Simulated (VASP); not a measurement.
# Al3Si2I (P4/mmm) in VASP: a series of runs

Al3Si2I is run at these levels: PBE; tasks: single point, relaxation of cell and atoms.

All numbers are computed with VASP 6.6.1; they aren't measurements. Logs are shortened: lines on timing, memory, paths and dates and some standing lists are left out, and cuts for length are marked.

## Step 1: The cell of the first run

The structure is tetragonal, space group P4/mmm (No. 123). The conventional cell has a = 3.907 Å, b = 3.907 Å, c = 10.004 Å, α = 90.00°, β = 90.00°, γ = 90.00°. Within 3.1 Å of Al (site symmetry 4mm) lie 1 Si at 2.33 Å and 1 Al at 2.67 Å. Within 3.5 Å of Al (site symmetry 4/mmm) lie 2 Al at 2.67 Å and 4 I at 2.76 Å. Si (site symmetry 4/mmm) has 4 Si at 2.76 Å and 8 Al at 3.61 Å within 3.7 Å. Si (site symmetry 4/mmm) has 2 Al at 2.33 Å and 4 Si at 2.76 Å within 3.1 Å. Within 3.6 Å of I (site symmetry 4/mmm) lie 4 Al at 2.76 Å.

The cell was generated, and may not be a known phase.

## Step 2: Single point, PBE

Contents of INCAR:

```
PREC = Accurate
ENCUT = 500
EDIFF = 1E-6
ISMEAR = 0
SIGMA = 0.15
LREAL = F
LASPH = T
NELM = 120
ALGO = Normal
ISIF = 2
LWAVE = F
LCHARG = F
GGA = PE
NBANDS = 21
GGA_COMPAT = F
```

Contents of KPOINTS:

```
regular mesh
0
Gamma
  3 3 2
```

Contents of POSCAR:

```
Al3Si2I
1.0
    3.9072500795      0.0000000000      0.0000000000
    0.0000000000      3.9072500795      0.0000000000
    0.0000000000      0.0000000000     10.0041487020
Al Si I
3 2 1
Direct
    0.5000000000      0.5000000000      0.2329465962
    0.5000000000      0.5000000000      0.7670534038
    0.5000000000      0.5000000000      0.5000000000
    0.0000000000      0.0000000000      0.0000000000
    0.5000000000      0.5000000000      0.0000000000
    0.0000000000      0.0000000000      0.5000000000
```

Potentials or basis: VASP PAW PBE potentials, release 64 (Al, Si, I).

Run with:

```
> cat potpaw_PBE.64/Al/POTCAR potpaw_PBE.64/Si/POTCAR potpaw_PBE.64/I/POTCAR > POTCAR
> mpirun -np 1 vasp_std > vasp.out
```

OUTCAR:

```text
PREC = Accurate
   ENCUT = 500
   EDIFF = 1E-6
   ISMEAR = 0
   LREAL = F
   LASPH = T
   NELM = 120
   ISIF = 2
   GGA = PE

 ion  position               nearest neighbor table
   1  0.500  0.500  0.233-   5 2.33   3 2.67
   2  0.500  0.500  0.767-   5 2.33   3 2.67
   3  0.500  0.500  0.500-   1 2.67   2 2.67   6 2.76   6 2.76   6 2.76   6 2.76
   4  0.000  0.000  0.000-   5 2.76   5 2.76   5 2.76   5 2.76
   5  0.500  0.500  0.000-   1 2.33   2 2.33   4 2.76   4 2.76   4 2.76   4 2.76
   6  0.000  0.000  0.500-   3 2.76   3 2.76   3 2.76   3 2.76

  LATTYP: Found a simple tetragonal cell.
 ALAT       =     3.9072500795
 C/A-ratio  =     2.5604065515

  Lattice vectors:

 A1 = (   3.9072500795,   0.0000000000,   0.0000000000)
 A2 = (   0.0000000000,   3.9072500795,   0.0000000000)
 A3 = (   0.0000000000,   0.0000000000,  10.0041487020)

Analysis of symmetry for initial positions (statically):
=====================================================================
 Subroutine PRICEL returns:
 Original cell was already a primitive cell.

 Routine SETGRP: Setting up the symmetry group for a
 simple tetragonal supercell.

 Subroutine GETGRP returns: Found 16 space group operations
 (whereof 16 operations were pure point group operations)
 out of a pool of 16 trial point group operations.

The static configuration has the point symmetry D_4h.

Analysis of symmetry for dynamics (positions and initial velocities):
=====================================================================
 Subroutine PRICEL returns:
 Original cell was already a primitive cell.

 Routine SETGRP: Setting up the symmetry group for a
 simple tetragonal supercell.

 Subroutine GETGRP returns: Found 16 space group operations
 (whereof 16 operations were pure point group operations)
 out of a pool of 16 trial point group operations.

The dynamic configuration has the point symmetry D_4h.

 Subroutine INISYM returns: Found 16 space group operations
 (whereof 16 operations are pure point group operations),
 and found     1 'primitive' translations

----------------------------------------------------------------------------------------

                                     Primitive cell

  volume of cell :     152.7294

[... 69 lines left out ...]
   ISTART =      0    job   : 0-new  1-cont  2-samecut
   ICHARG =      2    charge: 1-file 2-atom 10-const
   ISPIN  =      1    spin polarized calculation?
   LNONCOLLINEAR =      F non collinear calculations
   LSORBIT =      F    spin-orbit coupling
   LASPH  =      T    aspherical Exc in radial PAW
   ENCUT  =  500.0 eV  36.75 Ry    6.06 a.u.   7.12  7.12 18.24*2*pi/ulx,y,z
   NELM   =    120;   NELMIN=  2; NELMDL= -5     # of ELM steps
   EDIFF  = 0.1E-05   stopping-criterion for ELM
   LREAL  =      F    real-space projection
[... 7 lines left out ...]
   TEBEG  =    0.0;   TEEND  =   0.0 temperature during run
   PSTRESS=    0.0 pullay stress
   NELECT =      24.0000    total number of electrons
   NUPDOWN=      -1.0000    fix difference up-down
   EMIN   =  10.00;   EMAX   =-10.00  energy-range for DOS
   EFERMI =   0.00;   METHOD = LEGACY
   ISMEAR =     0;   SIGMA  =   0.15  broadening in eV -4-tet -1-fermi 0-gaus
   EFERMI_NEDOS =   21; number of points for ismear=-14 and -15
   IALGO  =     38    algorithm
   IMIX   =      4    mixing-type and parameters
     AMIX     =   0.40;   BMIX     =  1.00
     AMIX_MAG =   1.60;   BMIX_MAG =  1.00
  volume/ion in A,a.u.               =      25.45       171.78
  Fermi-wavevector in a.u.,A,eV,Ry     =   0.883428  1.669436 10.618594  0.780445
  Thomas-Fermi vector in A             =   2.004192
   LORBIT       =      0    0 simple, 1 ext, 2 COOP (PROOUT), +10 PAW based schemes
   GGA     = PE    functional components
   LHFCALC =     F    Hartree Fock is set to
   AEXX    =    0.0000 exact exchange contribution
   IVDW    =     0    specifies the selected vdW correction
   LEPSILON=     F    determine dielectric tensor
   LRPA    =     F    only Hartree local field effects (RPA)
 non-spin polarized calculation
 Gauss-broadening in eV      SIGMA  =   0.15
  energy-cutoff  :      500.00
  volume of cell :      152.73
 maximum number of plane-waves:      3886
   NGX = 15   NGY = 15   NGZ = 37

 number of electron      23.9999999 magnetization

 Free energy of the ion-electron system (eV)
  ---------------------------------------------------
  ext. energy  EPLUGINS =         0.00000000
  ---------------------------------------------------
  free energy    TOTEN  =       -19.61499635 eV

  energy without entropy =      -19.57001637  energy(sigma->0) =      -19.59250636

 E-fermi :   5.0028     XC(G=0):  -8.8754

 val. band max:        4.9915870610   @ k =   0.3333   0.0000   0.0000
 cond. band min:       5.1244107566   @ k =   0.0000   0.0000   0.5000
 fundamental gap:      0.1328236956
 Fermi energy:         5.0027913683

 k-point     1 :       0.0000    0.0000    0.0000
  band No.  band energies     occupation
      1     -10.2832      2.00000
      2      -5.1039      2.00000
      3      -1.8574      2.00000
      4       0.0531      2.00000
      5       0.4308      2.00000
      6       0.5105      2.00000
[... 133 lines left out ...]
     20      10.1579      0.00000
     21      10.3142      0.00000

------------------------ aborting loop because EDIFF is reached ----------------------------------------

  FORCE on cell =-STRESS in cart. coord.  units (eV):
  Direction    XX          YY          ZZ          XY          YZ          ZX
  --------------------------------------------------------------------------------------
  -------------------------------------------------------------------------------------
  Total       -0.0455946     -0.0455946      0.2871821      0.0000000     -0.0000000      0.0000000
  in kB       -0.4783013     -0.4783013      3.0126275      0.0000000     -0.0000000      0.0000000
  external PRESSURE =       0.6853416 kB  Pullay stress =       0.0000000 kB

 VOLUME and BASIS-vectors are now :
 -----------------------------------------------------------------------------
  energy-cutoff  :      500.00
  volume of cell :      152.73
      direct lattice vectors                 reciprocal lattice vectors
     3.907250079  0.000000000  0.000000000     0.255934476  0.000000000  0.000000000
     0.000000000  3.907250079  0.000000000     0.000000000  0.255934476  0.000000000
     0.000000000  0.000000000 10.004148702     0.000000000  0.000000000  0.099958530

 POSITION                                       TOTAL-FORCE (eV/Angst)
 -----------------------------------------------------------------------------------
      1.95363      1.95363      2.33043         0.000000      0.000000     -0.004873
      1.95363      1.95363      7.67372        -0.000000      0.000000      0.004873
      1.95363      1.95363      5.00207         0.000000     -0.000000      0.000000
      0.00000      0.00000      0.00000         0.000000     -0.000000      0.000000
      1.95363      1.95363      0.00000         0.000000     -0.000000      0.000000
      0.00000      0.00000      5.00207         0.000000     -0.000000      0.000000
 -----------------------------------------------------------------------------------
    total drift:                               -0.000000      0.000000      0.000000

  FREE ENERGIE OF THE ION-ELECTRON SYSTEM (eV)
  ---------------------------------------------------
  free  energy   TOTEN  =       -19.6149963540 eV

  energy  without entropy=      -19.5700163655  energy(sigma->0) =      -19.59250636
```

OSZICAR:

```text
N       E                     dE             d eps       ncg     rms          rms(c)
DAV:   1     0.599052897587E+02    0.59905E+02   -0.82835E+03   252   0.865E+02
DAV:   2    -0.153210224028E+02   -0.75226E+02   -0.71647E+02   330   0.127E+02
DAV:   3    -0.206671740386E+02   -0.53462E+01   -0.53004E+01   310   0.310E+01
DAV:   4    -0.207864996116E+02   -0.11933E+00   -0.11927E+00   342   0.545E+00
DAV:   5    -0.207893703478E+02   -0.28707E-02   -0.28707E-02   321   0.785E-01    0.762E+00
DAV:   6    -0.196661095467E+02    0.11233E+01   -0.35400E+00   308   0.563E+00    0.606E+00
DAV:   7    -0.196327758053E+02    0.33334E-01   -0.60114E-01   285   0.258E+00    0.397E+00
DAV:   8    -0.196153687106E+02    0.17407E-01   -0.64954E-02   297   0.106E+00    0.532E-01
DAV:   9    -0.196152060666E+02    0.16264E-03   -0.48535E-03   310   0.308E-01    0.334E-01
DAV:  10    -0.196150015213E+02    0.20455E-03   -0.79431E-04   292   0.124E-01    0.930E-02
DAV:  11    -0.196149957405E+02    0.57808E-05   -0.13030E-04   282   0.474E-02    0.269E-02
DAV:  12    -0.196149956916E+02    0.48900E-07   -0.11965E-05   287   0.166E-02    0.105E-02
DAV:  13    -0.196149963540E+02   -0.66246E-06   -0.29845E-06   277   0.680E-03
   1 F= -.19614996E+02 E0= -.19592506E+02  d E =-.449800E-01
```

Run time: 41 s. Hardware: 1 thread of Intel Xeon 8481C, shared host; peak memory 0.24 GiB.

What came out:

- Free energy: -19.6150 eV
- Pressure: 0.1 GPa
- Largest force: 0.005 eV/Å
- Band gap on the k mesh: zero (bands 12 and 13 overlap by 0.50 eV)

Forces on the atoms (eV/Å):
```
Al   0.000  0.000 -0.005
Al   0.000  0.000  0.005
Al   0.000  0.000  0.000
Si   0.000  0.000  0.000
Si   0.000  0.000  0.000
I    0.000  0.000  0.000
```

Caveat: the k points lie up to 0.54 Å⁻¹ apart; semilocal functionals underestimate gaps, and a narrow one can read as zero; spin-orbit coupling is left out, which moves the levels of the heavy elements.

## Step 3: Single point, PBE

This run uses another cell than the first one, of 27.26 Å³/atom.

Contents of INCAR:

```
  ALGO = Normal
  EDIFF = 1E-6
  ENCUT = 500
  GGA = PE
  GGA_COMPAT = False
  ISIF = 2
  ISMEAR = 0
  LASPH = True
  LCHARG = False
  LREAL = False
  LWAVE = False
  NBANDS = 21
  NELM = 120
  PREC = Accurate
  SIGMA = 0.15
```

Contents of KPOINTS:

```
k-points
0
Gamma
  2 2 3
```

Contents of POSCAR:

```
Al3Si2I
1.0
    5.6132262432      0.0000000000      0.0000000000
    0.0000000000      5.6132262432      0.0000000000
    0.0000000000      0.0000000000      5.1902704937
Al Si I
3 2 1
Direct
    0.5000000000      0.0000000000      0.5000000000
    0.0000000000      0.5000000000      0.5000000000
    0.0000000000      0.0000000000      0.0000000000
    0.5000000000      0.5000000000      0.0000000000
    0.0000000000      0.0000000000      0.5000000000
    0.5000000000      0.5000000000      0.5000000000
```

Potentials or basis: VASP PAW PBE potentials, release 64 (Al, Si, I).

Run with:

```
> cat potpaw_PBE.64/Al/POTCAR potpaw_PBE.64/Si/POTCAR potpaw_PBE.64/I/POTCAR > POTCAR
> mpirun -np 1 vasp_std > vasp.out
```

OUTCAR:

```text
EDIFF = 1E-6
   ENCUT = 500
   GGA = PE
   ISIF = 2
   ISMEAR = 0
   LASPH = True
   LREAL = False
   NELM = 120
   PREC = Accurate

 ion  position               nearest neighbor table
   1  0.500  0.000  0.500-   5 2.81   6 2.81   6 2.81   5 2.81
   2  0.000  0.500  0.500-   5 2.81   6 2.81   5 2.81   6 2.81
   3  0.000  0.000  0.000-   5 2.60   5 2.60
   4  0.500  0.500  0.000-   6 2.60   6 2.60
   5  0.000  0.000  0.500-   3 2.60   3 2.60   1 2.81   2 2.81   2 2.81   1 2.81
   6  0.500  0.500  0.500-   4 2.60   4 2.60   1 2.81   2 2.81   1 2.81   2 2.81

  LATTYP: Found a simple tetragonal cell.
 ALAT       =     5.6132262432
 C/A-ratio  =     0.9246501511

  Lattice vectors:

 A1 = (   5.6132262432,   0.0000000000,   0.0000000000)
 A2 = (   0.0000000000,   5.6132262432,   0.0000000000)
 A3 = (   0.0000000000,   0.0000000000,   5.1902704937)

Analysis of symmetry for initial positions (statically):
=====================================================================
 Subroutine PRICEL returns:
[... 160 lines left out ...]

 E-fermi :   4.4193     XC(G=0):  -8.6486

 val. band max:        4.2985292282   @ k =   0.5000   0.0000   0.3333
 cond. band min:       4.4420023708   @ k =   0.5000   0.5000   0.0000
 fundamental gap:      0.1434731427
 Fermi energy:         4.4193380398

 k-point     1 :       0.0000    0.0000    0.0000
  band No.  band energies     occupation
      1     -10.8188      2.00000
      2      -4.1341      2.00000
      3      -2.0689      2.00000
      4      -1.6382      2.00000
      5      -1.6382      2.00000
      6      -1.3504      2.00000
[... 133 lines left out ...]
     20       7.3955      0.00000
     21       7.8154      0.00000

------------------------ aborting loop because EDIFF is reached ----------------------------------------

  FORCE on cell =-STRESS in cart. coord.  units (eV):
  Direction    XX          YY          ZZ          XY          YZ          ZX
  --------------------------------------------------------------------------------------
  -------------------------------------------------------------------------------------
  Total        0.8004205      0.8004205     -0.2083338      0.0000000      0.0000000     -0.0000000
  in kB        7.8417627      7.8417627     -2.0410577      0.0000000      0.0000000     -0.0000000
  external PRESSURE =       4.5474892 kB  Pullay stress =       0.0000000 kB

 VOLUME and BASIS-vectors are now :
 -----------------------------------------------------------------------------
  energy-cutoff  :      500.00
  volume of cell :      163.54
      direct lattice vectors                 reciprocal lattice vectors
     5.613226243  0.000000000  0.000000000     0.178150667  0.000000000  0.000000000
     0.000000000  5.613226243  0.000000000     0.000000000  0.178150667  0.000000000
     0.000000000  0.000000000  5.190270494     0.000000000  0.000000000  0.192668186

 POSITION                                       TOTAL-FORCE (eV/Angst)
 -----------------------------------------------------------------------------------
      2.80661      0.00000      2.59514         0.000000      0.000000      0.000000
      0.00000      2.80661      2.59514         0.000000      0.000000      0.000000
      0.00000      0.00000      0.00000         0.000000      0.000000      0.000000
      2.80661      2.80661      0.00000         0.000000      0.000000      0.000000
      0.00000      0.00000      2.59514         0.000000      0.000000      0.000000
      2.80661      2.80661      2.59514         0.000000      0.000000      0.000000
 -----------------------------------------------------------------------------------
    total drift:                               -0.000000     -0.000000      0.000000

  FREE ENERGIE OF THE ION-ELECTRON SYSTEM (eV)
  ---------------------------------------------------
  free  energy   TOTEN  =       -17.9554094050 eV

  energy  without entropy=      -17.9150485051  energy(sigma->0) =      -17.93522896
```

OSZICAR:

```text
N       E                     dE             d eps       ncg     rms          rms(c)
DAV:   1     0.633679103080E+02    0.63368E+02   -0.81955E+03   252   0.856E+02
DAV:   2    -0.124469590698E+02   -0.75815E+02   -0.71987E+02   311   0.125E+02
DAV:   3    -0.184043784666E+02   -0.59574E+01   -0.58979E+01   315   0.324E+01
DAV:   4    -0.185407279464E+02   -0.13635E+00   -0.13617E+00   324   0.584E+00
DAV:   5    -0.185430067769E+02   -0.22788E-02   -0.22787E-02   337   0.725E-01    0.111E+01
DAV:   6    -0.179968125001E+02    0.54619E+00   -0.12041E+00   292   0.393E+00    0.643E+00
DAV:   7    -0.179618804100E+02    0.34932E-01   -0.39621E-01   287   0.229E+00    0.297E+00
DAV:   8    -0.179562533638E+02    0.56270E-02   -0.34468E-02   282   0.781E-01    0.930E-01
DAV:   9    -0.179553971488E+02    0.85622E-03   -0.68953E-03   282   0.310E-01    0.199E-01
DAV:  10    -0.179553991215E+02   -0.19728E-05   -0.52015E-04   297   0.100E-01    0.647E-02
DAV:  11    -0.179554069456E+02   -0.78241E-05   -0.31678E-05   297   0.277E-02    0.160E-02
DAV:  12    -0.179554092641E+02   -0.23185E-05   -0.50958E-06   292   0.107E-02    0.128E-02
DAV:  13    -0.179554094050E+02   -0.14086E-06   -0.85629E-07   139   0.385E-03
   1 F= -.17955409E+02 E0= -.17935229E+02  d E =-.403609E-01
```

Run time: 33 s. Hardware: 1 thread of Intel Xeon 8481C, shared host; peak memory 0.24 GiB.

What came out:

| Quantity | Value |
| --- | --- |
| Free energy | -17.9554 eV |
| Pressure | 0.5 GPa |
| Band gap on the k mesh | zero (bands 12 and 13 overlap by 1.95 eV) |

Caveat: the k points lie up to 0.56 Å⁻¹ apart, too coarse for converged energies and pressures of a metal; spin-orbit coupling is left out, which moves the levels of the heavy elements.

(Continued in part 2 of 2.)

The gap in the log of VASP goes by the Fermi energy; the results here count the filled bands.